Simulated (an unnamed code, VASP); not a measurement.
**Two plane-wave programs on SrVO3**

Contents of INCAR:

```
ALGO = Normal
EDIFF = 1E-6
ENCUT = 520
GGA = PE
ISIF = 2
ISMEAR = -1
ISPIN = 2
LASPH = T
LCHARG = F
LMAXMIX = 4
LORBIT = 11
LREAL = F
LWAVE = F
MAGMOM = 0 2 0 0 0
NBANDS = 32
NELM = 150
PREC = Accurate
SIGMA = 0.05
```

The input KPOINTS:

```
k-points
0
Gamma
  7 7 7
```

POSCAR

```
SrVO3
1.0
    3.8409000000      0.0000000000      0.0000000000
    0.0000000000      3.8409000000      0.0000000000
    0.0000000000      0.0000000000      3.8409000000
Sr V O
1 1 3
Direct
    0.5000000000      0.5000000000      0.5000000000
    0.0000000000      0.0000000000      0.0000000000
    0.0000000000      0.0000000000      0.5000000000
    0.0000000000      0.5000000000      0.0000000000
    0.5000000000      0.0000000000      0.0000000000
```

Contents of input.yaml:

```yaml
crystal:
  lattice:
    - [3.8409, 0.0, 0.0]
    - [0.0, 3.8409, 0.0]
    - [0.0, 0.0, 3.8409]
  atoms:
    - { symbol: Sr, position: [0.5, 0.5, 0.5] }
    - { symbol: V, position: [0.0, 0.0, 0.0], spin: 2.0 }
    - { symbol: O, position: [0.0, 0.0, 0.5] }
    - { symbol: O, position: [0.0, 0.5, 0.0] }
    - { symbol: O, position: [0.5, 0.0, 0.0] }
hamiltonian:
  xc: pbe
  pseudopotentials: { kind: paw }
magnetization:
  spin_polarized: true
kpoints:
  mp_grid: { grid: [7, 7, 7] }
scf:
  occupations: { method: fermi_dirac, width: 0.05 }
basis:
  ecutwfc: "500 eV"
output:
  forces: true
  stress: true
  eigenvalues: true
  write_density: true
  write_potential: true
  elf: true
  volumetric_format: npy
```

Alike in both runs: task single point; functional PBE; k mesh 7 × 7 × 7; occupations fermi-dirac, width 0.05 eV; collinear spin.

|  | VASP | unnamed code |
| --- | --- | --- |
| version | VASP 6.6.1 | unnamed code |
| potentials or method | VASP PAW PBE potentials, release 64 (Sr_sv, V_sv, O) | unnamed-code PAW |
| plane-wave cutoff (eV) | 520 | 500 |
| valence electrons in the cell | 41 | 41 |

The unnamed code gave:

```
gap on the k mesh at the Fermi level (eV) : none
pressure (GPa)                            : 2.4
net moment per atom (μB)                  : 0.00
```

Task: Which values does VASP return?

Result: gap on the k mesh at the Fermi level (eV): none; pressure (GPa): 3.2; net moment per atom (μB): 0.00.

A gap of «none» marks a metal or a gap that the smearing closes. The functional is the same, so the differences come from potentials, cutoffs and numerics.

Time and hardware:

|  | VASP | unnamed code |
| --- | --- | --- |
| wall time | not given | 3.8 s |
| run on | 1 core | 2 threads |
| processor | AMD EPYC 9R45 (Zen 5) | Arm Neoverse V2 |
| launch command | `mpirun -np 1 vasp_std > vasp.out` | `dft run input.yaml --threads 2 --pin off --max-ram 5120MiB --backend cpu --events-out ev --progress --plain --runs-dir out` |

Each time is that of a single run on a shared host, so it is rough. A time includes anything else that the run computed. The unnamed code was a development build.
